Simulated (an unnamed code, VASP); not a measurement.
**P: VASP beside the unnamed code**

```
CELL_PARAMETERS angstrom
-1.69151 2.51517 1.85894
1.69151 -2.51517 1.85894
1.69151 2.51517 -1.85894
ATOMIC_POSITIONS crystal
P 0.80331 0.05331 0.75000
P 0.19669 0.94669 0.25000
```

Alike in both runs: task single point; functional PBEsol; k mesh 18 × 18 × 18; occupations gaussian, width 0.15 eV; no spin polarisation.

|  | VASP | unnamed code |
| --- | --- | --- |
| version | VASP 6.6.1 | unnamed code |
| potentials or method | VASP PAW PBE potentials, release 64 (P) | scalar-relativistic, plane waves, PAW |
| plane-wave cutoff (eV) | 520 | 420 |
| valence electrons in the cell | 10 | 10 |

|  | VASP | unnamed code | unnamed code less VASP |
| --- | --- | --- | --- |
| gap on the k mesh at the Fermi level (eV) | none | none | - |
| pressure (GPa) | -0.8 | -0.8 | -0.03 |
| traceless stress, the component that is largest in VASP (GPa) | -0.89 | -1.01 | -0.126 |
| rms of the force components (eV/Å) | 0.219 | 0.240 | +0.0208 |

VASP's potentials were made for PBE, not for PBEsol. Atom by atom the forces differ by 0.021 eV/Å (rms over components). A gap of «none» marks a metal or a gap that the smearing closes.

Time and hardware:

- unnamed code: 14 s of wall time on 1 thread of an Intel Xeon Platinum 8488C (Sapphire Rapids), started by `dft run input.yaml --threads 1 --pin off --max-ram 2560MiB --backend cpu --events-out ev --progress --plain --runs-dir out`.

Each time is that of a single run on a host shared with other jobs, which can slow it. A run may also have computed things that aren't shown. The unnamed code was a development build.
